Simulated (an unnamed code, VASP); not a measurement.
## Two plane-wave programs on LiH

```xyz
2
Lattice="0.0000 1.8862 1.9985 1.8862 0.0000 1.9985 1.8862 1.8862 0.0000" Properties=species:S:1:pos:R:3 pbc="T T T"
Li    0.0000    0.0000    0.0000
H     1.8862    1.8862    1.9985
```

Change from the starting cell: biaxial_xy strain -5.6%.

Alike in both runs: task single point; functional HSE06; k mesh 8 × 8 × 8; no spin polarisation.

```csv
,VASP,unnamed code
version,VASP 6.6.1,unnamed code
potentials or method,"VASP PAW PBE potentials, release 64 (Li_sv, H)","plane waves, PAW"
plane-wave cutoff (eV),520,420
occupations,"gaussian, width 0.01 eV",fixed
valence electrons in the cell,4,4
```

```tsv
	VASP	unnamed code	unnamed code less VASP
gap on the k mesh at the Fermi level (eV)	3.15	3.15	+0.001
```

The unnamed code's warnings: stress exchange threshold loose, stress scf threshold loose.

Noted on VASP's run: the cutoff is under 1.25 times that of the potentials, so the pressure is a little rough.

How long it took:

- unnamed code: 12 s of wall time on 4 threads of an Intel Xeon Platinum 8375C (Ice Lake), started by `dft run input.yaml --threads 4 --pin off --max-ram 5529MiB --backend cpu --events-out ev --progress --plain --runs-dir out`.

Each time is that of a single run on a host shared with other jobs, which can slow it. A time includes anything else that the run computed. The unnamed code was a development build. These times show the scale of the cost.
